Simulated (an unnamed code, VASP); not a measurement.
# CdF2 in VASP and in the unnamed code

```
Cd F
1.0
     0.00000    2.69418    2.69418
     2.69418    0.00000    2.69418
     2.69418    2.69418    0.00000
Cd F
1 2
Direct
  0.00000 0.00000 0.00000
  0.25000 0.25000 0.25000
  0.75000 0.75000 0.75000
```

Alike in both runs: task single point; functional HSE06; k mesh 4 × 4 × 4; no spin polarisation.

|  | VASP | unnamed code |
| --- | --- | --- |
| version | VASP 6.6.1 | unnamed code |
| potentials or method | VASP PAW PBE potentials, release 64 (Cd_sv_GW, F) | plane waves, PAW |
| plane-wave cutoff (eV) | 520 | 420 |
| occupations | gaussian, width 0.01 eV | fixed |
| valence electrons in the cell | 34 | 34 |

|  | VASP | unnamed code | unnamed code less VASP |
| --- | --- | --- | --- |
| gap on the k mesh at the Fermi level (eV) | 5.19 | 5.21 | +0.022 |

The unnamed code's warnings: stress exchange threshold loose, stress scf threshold loose.

The k mesh is coarse, so the values compare programs but aren't converged.

Run times:

- unnamed code: 6.7 s of wall time on 4 threads of an Arm Neoverse N1, started by `dft run input.yaml --threads 4 --pin off --max-ram 3686MiB --backend cpu --events-out ev --progress --plain --runs-dir out`.

Each run was timed once on a host shared with other jobs, which can slow it. A run may also have computed things that aren't shown. The unnamed code was a development build. These times show the scale of the cost.
